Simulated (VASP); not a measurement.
Input of a VASP 6.6.1 run:

INCAR

```
SYSTEM = TiCo
ALGO = Fast ; EDIFF = 1E-7
EDIFFG = -0.01 ; ENCUT = 600
GGA = PS ; IBRION = 2
ISIF = 3 ; ISMEAR = -1
ISPIN = 2 ; LASPH = .TRUE.
LCHARG = .FALSE. ; LMAXMIX = 4
LORBIT = 11 ; LREAL = .FALSE.
LWAVE = .FALSE. ; MAGMOM = 2 1
NELM = 150 ; NSW = 60
PREC = Accurate ; PSTRESS = 50.0
SIGMA = 0.05
```

File KPOINTS:

```
k-points
0
G
  9 9 9
  0 0 0
```

Contents of POSCAR:

```
TiCo
1.0
    2.9861109900      0.0000000000      0.0000000000
    0.0000000000      2.9861109900      0.0000000000
    0.0000000000      0.0000000000      2.9861109900
Co Ti
1 1
Direct
    0.5000000000      0.5000000000      0.5000000000
    0.0000000000      0.0000000000      0.0000000000
```

Potentials or basis: VASP PAW PBE potentials, release 64 (Co, Ti_sv).

Launch:

```sh
$ cat potpaw_PBE.64/Co/POTCAR potpaw_PBE.64/Ti_sv/POTCAR > POTCAR
$ mpirun -np 1 vasp_std > vasp.out
```

(1) Predict the site moments.

(2) What does it give for the relaxed volume?

Results:

(1) Co +0.57; Ti -0.01 μB.

(2) 12.33 Å³/atom.

Caveat: the cell is relaxed towards a set pressure, so the run minimises the enthalpy, not the energy; the PAW data sets were made with another functional, which shifts forces and pressure a little.

Run time: the PBEsol cell relaxation behind this (2 atoms in its input) took 11 min of wall time on one MPI rank of Intel Xeon Platinum 8259CL (Skylake/Cascade Lake). The host was shared with other jobs.
